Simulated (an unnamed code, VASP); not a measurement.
**WSe2: VASP beside the unnamed code**

```
Se W
1.0
     3.28549    0.00000    0.00000
    -1.64275    2.84532    0.00000
     0.00000    0.00000   24.23865
Se W
4 2
Direct
  0.33333 0.66667 0.18565
  0.33333 0.66667 0.32466
  0.55556 0.44444 0.51485
  0.55556 0.44444 0.65386
  0.66667 0.33333 0.25516
  0.22222 0.77778 0.58436
```

Alike in both runs: task single point; functional PBE; dispersion D3(BJ); k mesh 9 × 9 × 1; occupations gaussian, width 0.05 eV; no spin polarisation.

```csv
,VASP,unnamed code
version,VASP 6.6.1,unnamed code
potentials or method,"VASP PAW PBE potentials, release 64 (Se, W_sv)","scalar-relativistic, plane waves, PAW"
plane-wave cutoff (eV),520,420
valence electrons in the cell,52,92
```

```csv
,VASP,unnamed code,unnamed code less VASP
gap on the k mesh at the Fermi level (eV),1.65,1.65,-0.001
least direct gap on the mesh (eV),1.66,1.67,+0.004
rms of the force components (eV/Å),0.041,0.024,-0.0179
```

VASP's potentials hold 52 valence electrons a cell and the unnamed code's 92, so a difference there can come from the potentials and not from the codes.

Neither program's run includes spin-orbit coupling.

Run times:

|  | VASP | unnamed code |
| --- | --- | --- |
| wall time | not given | 35 s |
| run on | 1 core | 2 threads |
| processor | AMD EPYC 9R45 (Zen 5) | Arm Neoverse N1 |
| launch command | `mpirun -np 1 vasp_std > vasp.out` | `dft run input.yaml --threads 2 --pin off --max-ram 6144MiB --backend cpu --events-out ev --progress --plain --runs-dir out` |

Each run was timed once on a host shared with other jobs, which can slow it. A run may also have computed things that aren't shown. The unnamed code was a development build. These times show the scale of the cost.
